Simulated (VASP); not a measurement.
# Ge (I4/mmm) in VASP: a series of runs, part 2 of 3

VASP 6.6.1.

## 3. Vibrations by perturbation theory, PBEsol

File INCAR:

```
SYSTEM = Ge
ALGO = Normal
EDIFF = 1E-8
ENCUT = 520
GGA = PS
IBRION = 8
ISIF = 2
ISMEAR = -1
LASPH = .True.
LCHARG = .False.
LREAL = .False.
LWAVE = .False.
NELM = 80
NSW = 1
PREC = Accurate
SIGMA = 0.05
```

File KPOINTS:

```
k-points
0
Gamma
  9 9 9
  0 0 0
```

File POSCAR:

```
Ge
1.0
   -1.6084200000      1.6084200000      1.8731800000
    1.6084200000     -1.6084200000      1.8731800000
    1.6084200000      1.6084200000     -1.8731800000
Ge
1
Direct
    0.5000000000      0.5000000000      0.0000000000
```

Potentials or basis: VASP PAW PBE potentials, release 64 (Ge_d).

On the command line:

```console
> cat potpaw_PBE.64/Ge_d/POTCAR > POTCAR
> mpirun -np 1 vasp_std > vasp.out
```

OUTCAR:

```text
SYSTEM = Ge
   EDIFF = 1E-8
   ENCUT = 520
   GGA = PS
   IBRION = 8
   ISIF = 2
   ISMEAR = -1
   LASPH = .True.
   LREAL = .False.
   NELM = 80
   NSW = 1
   PREC = Accurate

 ion  position               nearest neighbor table
   1  0.500  0.500  0.000-

  LATTYP: Found a body centered tetragonal cell.
 ALAT       =     3.2168400000
 C/A-ratio  =     1.1646087465

  Lattice vectors:

 A1 = (  -1.6084200000,   1.6084200000,   1.8731800000)
 A2 = (   1.6084200000,  -1.6084200000,   1.8731800000)
 A3 = (   1.6084200000,   1.6084200000,  -1.8731800000)

Analysis of symmetry for initial positions (statically):
=====================================================================
 Subroutine PRICEL returns:
 Original cell was already a primitive cell.

 Routine SETGRP: Setting up the symmetry group for a
 body centered tetragonal supercell.

 Subroutine GETGRP returns: Found 16 space group operations
 (whereof 16 operations were pure point group operations)
 out of a pool of 16 trial point group operations.

The static configuration has the point symmetry D_4h.

Analysis of symmetry for dynamics (positions and initial velocities):
=====================================================================
 Subroutine PRICEL returns:
 Original cell was already a primitive cell.

 Routine SETGRP: Setting up the symmetry group for a
 body centered tetragonal supercell.

 Subroutine GETGRP returns: Found 16 space group operations
 (whereof 16 operations were pure point group operations)
 out of a pool of 16 trial point group operations.

The dynamic configuration has the point symmetry D_4h.

 Subroutine INISYM returns: Found 16 space group operations
 (whereof 16 operations are pure point group operations),
 and found     1 'primitive' translations

----------------------------------------------------------------------------------------

                                     Primitive cell

  volume of cell :      19.3838

  direct lattice vectors                    reciprocal lattice vectors
    -1.608420000  1.608420000  1.873180000     0.000000000  0.310864078  0.266925763
     1.608420000 -1.608420000  1.873180000     0.310864078  0.000000000  0.266925763
     1.608420000  1.608420000 -1.873180000     0.310864078  0.310864078  0.000000000

  length of vectors
     2.946664743  2.946664743  2.946664743     0.409738743  0.409738743  0.439628195

  position of ions in fractional coordinates (direct lattice)
     0.500000000  0.500000000  0.000000000

  ion indices of the primitive-cell ions
   primitive index   ion index
                 1           1

----------------------------------------------------------------------------------------

 KPOINTS: k-points
[... 123 lines left out ...]
 Fermi energy:         6.3873525771

 k-point     1 :       0.0000    0.0000    0.0000
  band No.  band energies     occupation
      1     -18.3011      2.00000
      2     -18.3011      2.00000
      3     -18.2812      2.00000
      4     -18.2477      2.00000
      5     -18.2113      2.00000
      6      -6.5901      2.00000
      7      14.9532      0.00000
      8      15.2510      0.00000
      9      15.2510      0.00000
     10      20.2960      0.00000
     11      20.2960      0.00000
[... 309 lines left out ...]
 k-point    24 :       0.4444    0.4444   -0.0000
  band No.  band energies     occupation
      1     -18.3319      2.00000
      2     -18.2982      2.00000
      3     -18.2197      2.00000
      4     -18.2079      2.00000
      5     -18.1736      2.00000
      6      -0.1377      2.00000
      7       1.8157      2.00000
      8       7.9283      0.00000
      9      10.4886      0.00000
     10      14.5264      0.00000
     11      16.8362      0.00000

 [... further k-points ...]

------------------------ aborting loop because EDIFF is reached ----------------------------------------

  FORCE on cell =-STRESS in cart. coord.  units (eV):
  Direction    XX          YY          ZZ          XY          YZ          ZX
  --------------------------------------------------------------------------------------
  -------------------------------------------------------------------------------------
  Total       -0.3276897     -0.3276897     -0.6978939      0.0000000     -0.0000000      0.0000000
  in kB      -27.0853846    -27.0853846    -57.6848177      0.0000000     -0.0000000      0.0000000
  external PRESSURE =     -37.2851956 kB  Pullay stress =       0.0000000 kB

 VOLUME and BASIS-vectors are now :
 -----------------------------------------------------------------------------
  energy-cutoff  :      520.00
  volume of cell :       19.38
      direct lattice vectors                 reciprocal lattice vectors
    -1.608420000  1.608420000  1.873180000     0.000000000  0.310864078  0.266925763
     1.608420000 -1.608420000  1.873180000     0.310864078  0.000000000  0.266925763
     1.608420000  1.608420000 -1.873180000     0.310864078  0.310864078  0.000000000

 POSITION                                       TOTAL-FORCE (eV/Angst)
 -----------------------------------------------------------------------------------
      0.00000      0.00000      1.87318         0.000000      0.000000      0.000000
 -----------------------------------------------------------------------------------
    total drift:                               -0.000000      0.000000      0.000000

  FREE ENERGIE OF THE ION-ELECTRON SYSTEM (eV)
  ---------------------------------------------------
  free  energy   TOTEN  =        -4.6419422969 eV

  energy  without entropy=       -4.6354501173  energy(sigma->0) =       -4.63869621

[... ionic steps 2 to 3 ...]

--------------------------------------- Ionic step        4  -------------------------------------------

------------------------ aborting loop because EDIFF is reached ----------------------------------------

[... ionic steps 5 to 5 ...]

--------------------------------------- Ionic step        6  -------------------------------------------

 Free energy of the ion-electron system (eV)
  ---------------------------------------------------
  ---------------------------------------------------
  free energy    TOTEN  =        -0.18371652 eV

  energy without entropy =       -0.18371652

------------------------ aborting loop because EDIFF is reached ----------------------------------------

 INTERNAL STRAIN TENSOR  FOR ION    1  DIRECTION 3   (eV/Angst):
 -----------------------------------------------------------------------------
     0.00168  0.00000  0.00000
     0.00000  0.00168 -0.00000
     0.00000  0.00000  0.00796

 INTERNAL STRAIN TENSOR FOR ION    1 for displacements in x,y,z  (eV/Angst):
          X           Y           Z          XY          YZ          ZX
  --------------------------------------------------------------------------------
  x     0.00000     0.00000     0.00000     0.00000     0.00000     0.00000
  y     0.00000     0.00000     0.00000     0.00000     0.00000     0.00000
  z     0.00000     0.00000     0.00000     0.00000     0.00000     0.00000

 SECOND DERIVATIVES (NOT SYMMETRIZED)
 ------------------------------------
               1X          1Y          1Z
  1X     0.011442    0.000000    0.000000
  1Y     0.000000    0.011442    0.000000
  1Z     0.000000    0.000000    0.006500

 Eigenvectors and eigenvalues of the dynamical matrix
 ----------------------------------------------------

   1 f/i=    0.147917 THz     0.929391 2PiTHz    4.933984 cm-1     0.611736 meV
             X         Y         Z           dx          dy          dz
      0.000000  0.000000  1.873180     0.000000    0.000000    1.000000

   2 f/i=    0.196247 THz     1.233056 2PiTHz    6.546094 cm-1     0.811612 meV
             X         Y         Z           dx          dy          dz
      0.000000  0.000000  1.873180     0.000000    1.000000    0.000000

   3 f/i=    0.196247 THz     1.233056 2PiTHz    6.546094 cm-1     0.811612 meV
             X         Y         Z           dx          dy          dz
      0.000000  0.000000  1.873180     1.000000    0.000000    0.000000

--------------------------------------------------------------------------------------------------------

 ELASTIC MODULI CONTR FROM IONIC RELAXATION (kBar)
 Direction    XX          YY          ZZ          XY          YZ          ZX
 --------------------------------------------------------------------------------
 XX           0.0000      0.0000      0.0000      0.0000      0.0000      0.0000
 YY           0.0000      0.0000      0.0000      0.0000      0.0000      0.0000
 ZZ           0.0000      0.0000      0.0000      0.0000      0.0000      0.0000
 XY           0.0000      0.0000      0.0000      0.0000      0.0000      0.0000
 YZ           0.0000      0.0000      0.0000      0.0000      0.0000      0.0000
 ZX           0.0000      0.0000      0.0000      0.0000      0.0000      0.0000
 --------------------------------------------------------------------------------
```

OSZICAR:

```text
N       E                     dE             d eps       ncg     rms          rms(c)
DAV:   1     0.542292513422E+02    0.54229E+02   -0.77623E+03  1693   0.348E+03
[... 44 lines left out ...]
RMM:   7    -0.183716890478E+00    0.93168E-06   -0.30685E-08  3096   0.131E-03    0.669E-05
RMM:   8    -0.183716665095E+00    0.22538E-06   -0.76789E-09  3130   0.518E-04    0.154E-05
RMM:   9    -0.183716587036E+00    0.78059E-07   -0.13624E-08  3142   0.252E-04    0.760E-06
RMM:  10    -0.183716563733E+00    0.23303E-07   -0.16476E-08  3249   0.112E-04    0.644E-06
RMM:  11    -0.183716539264E+00    0.24469E-07    0.21137E-09  2783   0.481E-05    0.454E-06
RMM:  12    -0.183716510669E+00    0.28596E-07   -0.40135E-09  2210   0.268E-05    0.109E-06
RMM:  13    -0.183716515019E+00   -0.43504E-08   -0.50215E-09  1515   0.173E-05    0.248E-07
 Linear response finished
```

Wall time 76 s (1 thread of AMD EPYC 7R13 (Zen 3), shared host); peak memory 0.15 GiB.

Caveat: the cell stands under pressure or tension, which shifts response properties; the PAW data sets were made with another functional, which shifts forces and pressure a little.

## 4. Elastic constants, PBE

File INCAR:

```
PREC = Accurate ; ENCUT = 600
EDIFF = 1E-8 ; ISMEAR = -1
SIGMA = 0.05 ; LREAL = False
LASPH = True ; NELM = 80
ALGO = Normal ; ISIF = 3
LWAVE = False ; LCHARG = False
GGA = PE ; NBANDS = 13
IBRION = 6 ; NFREE = 2
POTIM = 0.015 ; NSW = 1
```

File KPOINTS:

```
Automatic mesh
0
Gamma
  9 9 9
```

POSCAR is that of step 3.

On the command line:

```console
> cat potpaw_PBE.64/Ge_d/POTCAR > POTCAR
> mpirun -np 1 vasp_std > vasp.out
```

It took 4.9 min on 1 thread of AMD EPYC 7R13 (Zen 3), shared host; peak memory 0.21 GiB.

Results (log left out):

```
Voigt bulk modulus : 60 GPa
```

Elastic tensor in Voigt notation (GPa, in the Cartesian axes of the cell as first typed):
```
-23 149  78   0   0   0
149 -23  78   0   0   0
 78  78 -26   0   0   0
  0   0   0  -5   0   0
  0   0   0   0  -5   0
  0   0   0   0   0 -37
```

Clamped-ion elastic tensor (GPa):
```
-23 149  78   0   0   0
149 -23  78   0   0   0
 78  78 -26   0   0   0
  0   0   0  -5   0   0
  0   0   0   0  -5   0
  0   0   0   0   0 -37
```

On the elastic constants: the pressures along x, y and z are 0.77, 0.77 and −2.2 GPa, from OUTCAR's first "in kB" line. That line isn't among those quoted here. VASP's IBRION = 6 tables leave the pressure out of the nine constants of the upper-left block (C11, C12, …, C33). This is a convention, and it matters only for a stressed cell: the moduli and the test of stability need the slopes of stress against strain, which include it. So each of those nine had the mean of the pressures along its two axes added, and the others, such as C44, are unchanged. For a stress that isn't hydrostatic this is approximate, and the constants may still be off by about 3 GPa. That makes C11 −23 GPa in place of −24.

Caveat: the elastic tensor has a negative eigenvalue, so either the cell is unstable as it stands or the mesh is too thin.

(Continued in part 3 of 3.)
